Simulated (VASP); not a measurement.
# As (R-3m) in VASP: a series of runs

The runs below take As through single point, with r2SCAN.

Everything below comes from runs of VASP 6.6.1. Logs are shortened: lines on timing, memory, paths and dates and some standing lists are left out, and cuts for length are marked.

### Step 1. The cell of the first run

The structure is trigonal, space group R-3m (No. 166). The conventional cell has a = 3.589 Å, b = 3.589 Å, c = 15.211 Å, α = 90.00°, β = 90.00°, γ = 120.00°. Within 3.3 Å of As (site symmetry 3m) lie 3 As at 2.48 Å.

### Step 2. Single point, r2SCAN

Input file POSCAR:

```
As
1.0
    1.7945024343      1.0360564635      5.0701718799
   -1.7945024343      1.0360564635      5.0701718799
    0.0000000000     -2.0721129270      5.0701718799
As
2
Direct
    0.7884621921      0.7884621921      0.7884621921
    0.2115378079      0.2115378079      0.2115378079
```

Input file INCAR.step1:

```
SYSTEM = As
PREC = Accurate
ENCUT = 520
ISMEAR = -1
SIGMA = 0.05
LREAL = .FALSE.
LASPH = .TRUE.
NELM = 100
NBANDS = 12
GGA = PE
ALGO = Normal
EDIFF = 1E-4
LWAVE = .TRUE.
LCHARG = .FALSE.
```

Input file INCAR.step2:

```
SYSTEM = As
PREC = Accurate
ENCUT = 520
EDIFF = 1E-6
ISMEAR = -1
SIGMA = 0.05
LREAL = .FALSE.
LASPH = .TRUE.
NELM = 100
ALGO = Normal
ISIF = 2
LWAVE = .FALSE.
LCHARG = .TRUE.
METAGGA = R2SCAN
LMIXTAU = .TRUE.
LELF = .TRUE.
LVHAR = .TRUE.
NBANDS = 12
ISTART = 1
```

Input file KPOINTS:

```
Automatic mesh
0
G
  11 11 11
  0 0 0
```

Potentials or basis: VASP PAW PBE potentials, release 64 (As).

Launch:

```bash
cat potpaw_PBE.64/As/POTCAR > POTCAR
cp INCAR.step1 INCAR
mpirun -np 1 vasp_std > vasp.out
cp INCAR.step2 INCAR
mpirun -np 1 vasp_std > vasp.out
```

OUTCAR:

```text
SYSTEM = As
   PREC = Accurate
   ENCUT = 520
   EDIFF = 1E-6
   ISMEAR = -1
   LREAL = .FALSE.
   LASPH = .TRUE.
   NELM = 100
   ISIF = 2
   METAGGA = R2SCAN
   ISTART = 1

 ion  position               nearest neighbor table
   1  0.788  0.788  0.788-   2 2.48   2 2.48   2 2.48
   2  0.212  0.212  0.212-   1 2.48   1 2.48   1 2.48

  LATTYP: Found a trigonal (rhomboedric) cell.
 ALAT       =     5.4772524932
 COS(alpha) =     0.7853195110

  Lattice vectors:

 A1 = (   1.7945024343,   1.0360564635,   5.0701718799)
 A2 = (  -1.7945024343,   1.0360564635,   5.0701718799)
 A3 = (   0.0000000000,  -2.0721129270,   5.0701718799)

Analysis of symmetry for initial positions (statically):
=====================================================================
 Subroutine PRICEL returns:
 Original cell was already a primitive cell.

 Routine SETGRP: Setting up the symmetry group for a
 trigonal (rhombohedral) supercell.

 Subroutine GETGRP returns: Found 12 space group operations
 (whereof 12 operations were pure point group operations)
 out of a pool of 12 trial point group operations.

The static configuration has the point symmetry D_3d.

Analysis of symmetry for dynamics (positions and initial velocities):
=====================================================================
 Subroutine PRICEL returns:
 Original cell was already a primitive cell.

 Routine SETGRP: Setting up the symmetry group for a
 trigonal (rhombohedral) supercell.

 Subroutine GETGRP returns: Found 12 space group operations
 (whereof 12 operations were pure point group operations)
 out of a pool of 12 trial point group operations.

The dynamic configuration has the point symmetry D_3d.

 Subroutine INISYM returns: Found 12 space group operations
 (whereof 12 operations are pure point group operations),
 and found     1 'primitive' translations

----------------------------------------------------------------------------------------

                                     Primitive cell

  volume of cell :      56.5590

  direct lattice vectors                    reciprocal lattice vectors
     1.794502434  1.036056464  5.070171880     0.278628767  0.160866393  0.065743991
    -1.794502434  1.036056464  5.070171880    -0.278628767  0.160866393  0.065743991
     0.000000000 -2.072112927  5.070171880     0.000000000 -0.321732787  0.065743991

  length of vectors
     5.477252493  5.477252493  5.477252493     0.328381270  0.328381270  0.328381270

  position of ions in fractional coordinates (direct lattice)
     0.788462192  0.788462192  0.788462192
     0.211537808  0.211537808  0.211537808

  ion indices of the primitive-cell ions
   primitive index   ion index
                 1           1
                 2           2

----------------------------------------------------------------------------------------

 KPOINTS: Automatic mesh

Automatic generation of k-mesh.
 Grid dimensions read from file:
 generate k-points for:   11   11   11

 Generating k-lattice:

  Cartesian coordinates                     Fractional coordinates (reciprocal lattice)
     0.025329888  0.014624218  0.005976726     0.090909091  0.000000000  0.000000000
    -0.025329888  0.014624218  0.005976726     0.000000000  0.090909091  0.000000000
     0.000000000 -0.029248435  0.005976726     0.000000000  0.000000000  0.090909091

  Length of vectors
     0.029852843  0.029852843  0.029852843

  Shift w.r.t. Gamma in fractional coordinates (k-lattice)
     0.000000000  0.000000000  0.000000000

 Subroutine IBZKPT returns following result:
 ===========================================

 Found    146 irreducible k-points:

 Following reciprocal coordinates:
            Coordinates               Weight
  0.000000  0.000000  0.000000      1.000000
  0.090909  0.000000 -0.000000      6.000000
  0.181818  0.000000  0.000000      6.000000
  0.272727  0.000000  0.000000      6.000000
  0.363636  0.000000 -0.000000      6.000000
  0.454545  0.000000 -0.000000      6.000000
[... 16 lines left out ...]
 -0.272727  0.181818  0.000000     12.000000
 -0.181818  0.181818  0.000000      6.000000
 [... further k-points ...]
   k-points           NKPTS =    146   k-points in BZ     NKDIM =    146   number of bands    NBANDS=     12
   number of dos      NEDOS =    301   number of ions     NIONS =      2
   total plane-waves  NPLWV =  74088
   dimension x,y,z NGX =    42 NGY =   42 NGZ =   42
   dimension x,y,z NGXF=    84 NGYF=   84 NGZF=   84
   ions per type =               2
   NGX,Y,Z   is equivalent  to a cutoff of  12.75, 12.75, 12.75 a.u.
   NGXF,Y,Z  is equivalent  to a cutoff of  25.50, 25.50, 25.50 a.u.
 SYSTEM =  As
   PREC   = accura    normal or accurate (medium, high low for compatibility)
   ISTART =      1    job   : 0-new  1-cont  2-samecut
   ICHARG =      0    charge: 1-file 2-atom 10-const
   ISPIN  =      1    spin polarized calculation?
   LNONCOLLINEAR =      F non collinear calculations
   LSORBIT =      F    spin-orbit coupling
   LASPH  =      T    aspherical Exc in radial PAW
   ENCUT  =  520.0 eV  38.22 Ry    6.18 a.u.  10.18 10.18 10.18*2*pi/ulx,y,z
   NELM   =    100;   NELMIN=  2; NELMDL=  0     # of ELM steps
   EDIFF  = 0.1E-05   stopping-criterion for ELM
   LREAL  =      F    real-space projection
   EDIFFG = 0.1E-04   stopping-criterion for IOM
   NSW    =      0    number of steps for IOM
   IBRION =     -1    ionic relax: 0-MD 1-quasi-New 2-CG
   NFREE  =      0    steps in history (QN), initial steepest desc. (CG)
   ISIF   =      2    stress and relaxation
   ISYM   =      2    0-nonsym 1-usesym 2-fastsym
   POTIM  = 0.5000    time-step for ionic-motion
   TEBEG  =    0.0;   TEEND  =   0.0 temperature during run
   PSTRESS=    0.0 pullay stress
   NELECT =      10.0000    total number of electrons
   NUPDOWN=      -1.0000    fix difference up-down
   EMIN   =  10.00;   EMAX   =-10.00  energy-range for DOS
   EFERMI =   0.00;   METHOD = LEGACY
   ISMEAR =    -1;   SIGMA  =   0.05  broadening in eV -4-tet -1-fermi 0-gaus
   EFERMI_NEDOS =   21; number of points for ismear=-14 and -15
   IALGO  =     38    algorithm
   IMIX   =      4    mixing-type and parameters
     AMIX     =   0.40;   BMIX     =  1.00
     AMIX_MAG =   1.60;   BMIX_MAG =  1.00
  volume/ion in A,a.u.               =      28.28       190.84
  Fermi-wavevector in a.u.,A,eV,Ry     =   0.918842  1.736360 11.487009  0.844271
  Thomas-Fermi vector in A             =   2.043969
   LORBIT       =      0    0 simple, 1 ext, 2 COOP (PROOUT), +10 PAW based schemes
   METAGGA = R2SCAN    functional components
   LHFCALC =     F    Hartree Fock is set to
   AEXX    =    0.0000 exact exchange contribution
   IVDW    =     0    specifies the selected vdW correction
   LEPSILON=     F    determine dielectric tensor
   LRPA    =     F    only Hartree local field effects (RPA)
 non-spin polarized calculation
  energy-cutoff  :      520.00
  volume of cell :       56.56
 maximum number of plane-waves:      1551
 NGX is ok and might be reduce to    42

 number of electron      10.0000000 magnetization

 Free energy of the ion-electron system (eV)
  ---------------------------------------------------
  ext. energy  EPLUGINS =         0.00000000
  ---------------------------------------------------
  free energy    TOTEN  =       -29.41892555 eV

  energy without entropy =      -29.41890259  energy(sigma->0) =      -29.41891407

 E-fermi :   2.9416     XC(G=0):  -8.8382

 val. band max:        2.6435358887   @ k =  -0.4545   0.4545   0.4545
 cond. band min:       3.2421442215   @ k =   0.3636   0.0000  -0.0000
 fundamental gap:      0.5986083328
 Fermi energy:         2.9416299273

 k-point     1 :       0.0000    0.0000    0.0000
  band No.  band energies     occupation
      1     -12.4423      2.00000
      2      -5.1412      2.00000
      3       0.3395      2.00000
      4       1.6874      2.00000
      5       1.6874      2.00000
      6       4.5789      0.00000
      7       5.6197      0.00000
      8       5.6197      0.00000
      9      11.1996      0.00000
     10      12.2727      0.00000
     11      12.2727      0.00000
     12      12.7552      0.00000

 k-point     2 :       0.0909    0.0000   -0.0000
  band No.  band energies     occupation
      1     -12.3243      2.00000
      2      -5.1525      2.00000
      3       0.4330      2.00000
      4       0.7614      2.00000
      5       1.4432      2.00000
      6       4.9932      0.00000
      7       5.7409      0.00000
      8       5.8599      0.00000
      9      10.6118      0.00000
     10      11.8294      0.00000
     11      12.1113      0.00000
     12      12.6519      0.00000

 k-point     3 :       0.1818    0.0000    0.0000
  band No.  band energies     occupation
      1     -11.9741      2.00000
      2      -5.2722      2.00000
      3      -0.6518      2.00000
      4       0.7158      2.00000
      5       0.9165      2.00000
      6       4.2727      0.00000
      7       6.2824      0.00000
      8       6.6656      0.00000
      9       9.7875      0.00000
     10      11.1129      0.00000
     11      12.2139      0.00000
     12      13.5285      0.00000
[... 286 lines left out ...]
 k-point    23 :      -0.2727    0.1818    0.0000
  band No.  band energies     occupation
      1     -10.3530      2.00000
      2      -6.8438      2.00000
      3      -1.7391      2.00000
      4      -1.0850      2.00000
      5       0.7394      2.00000
      6       4.3839      0.00000
      7       5.0876      0.00000
      8       6.8558      0.00000
      9       9.6217      0.00000
     10      11.6030      0.00000
     11      13.1894      0.00000
     12      14.6938      0.00000

 k-point    24 :      -0.1818    0.1818    0.0000
  band No.  band energies     occupation
      1     -11.0813      2.00000
      2      -6.0033      2.00000
      3      -1.3417      2.00000
      4      -0.9043      2.00000
      5       0.8863      2.00000
      6       4.4780      0.00000
      7       5.4949      0.00000
      8       6.9009      0.00000
      9       9.0369      0.00000
     10      11.8890      0.00000
     11      13.0932      0.00000
     12      14.6926      0.00000

 [... further k-points ...]

------------------------ aborting loop because EDIFF is reached ----------------------------------------

  FORCE on cell =-STRESS in cart. coord.  units (eV):
  Direction    XX          YY          ZZ          XY          YZ          ZX
  --------------------------------------------------------------------------------------
  -------------------------------------------------------------------------------------
  Total        0.0274996      0.0274996      0.0881504      0.0000000     -0.0000000      0.0000000
  in kB        0.7789970      0.7789970      2.4970861      0.0000000     -0.0000000      0.0000000
  external PRESSURE =       1.3516933 kB  Pullay stress =       0.0000000 kB

 VOLUME and BASIS-vectors are now :
 -----------------------------------------------------------------------------
  energy-cutoff  :      520.00
  volume of cell :       56.56
      direct lattice vectors                 reciprocal lattice vectors
     1.794502434  1.036056464  5.070171880     0.278628767  0.160866393  0.065743991
    -1.794502434  1.036056464  5.070171880    -0.278628767  0.160866393  0.065743991
     0.000000000 -2.072112927  5.070171880     0.000000000 -0.321732787  0.065743991

 POSITION                                       TOTAL-FORCE (eV/Angst)
 -----------------------------------------------------------------------------------
      0.00000      0.00000     11.99292         0.000000      0.000000     -0.060642
      0.00000      0.00000      3.21760         0.000000     -0.000000      0.060642
 -----------------------------------------------------------------------------------
    total drift:                               -0.000000      0.000000      0.000000

  FREE ENERGIE OF THE ION-ELECTRON SYSTEM (eV)
  ---------------------------------------------------
  free  energy   TOTEN  =       -29.4189255488 eV

  energy  without entropy=      -29.4189025917  energy(sigma->0) =      -29.41891407
```

Run time: 5.3 min. Hardware: 1 thread of Intel Xeon 6975P-C (Granite Rapids), shared host; peak memory 0.32 GiB.

What came out:

| Quantity | Value |
| --- | --- |
| Free energy | -29.4189 eV |
| Pressure | 0.1 GPa |
| Largest force | 0.061 eV/Å |

Forces in eV/Å, atoms in the order of the input:
```
As   0.000  0.000 -0.061
As   0.000  0.000  0.061
```

Stress tensor (GPa, compression positive):
```
0.08 0.00 0.00
0.00 0.08 0.00
0.00 0.00 0.25
```

Caveat: the PAW data sets were made with another functional, which shifts forces and pressure a little.

[end of part 1 of 2]
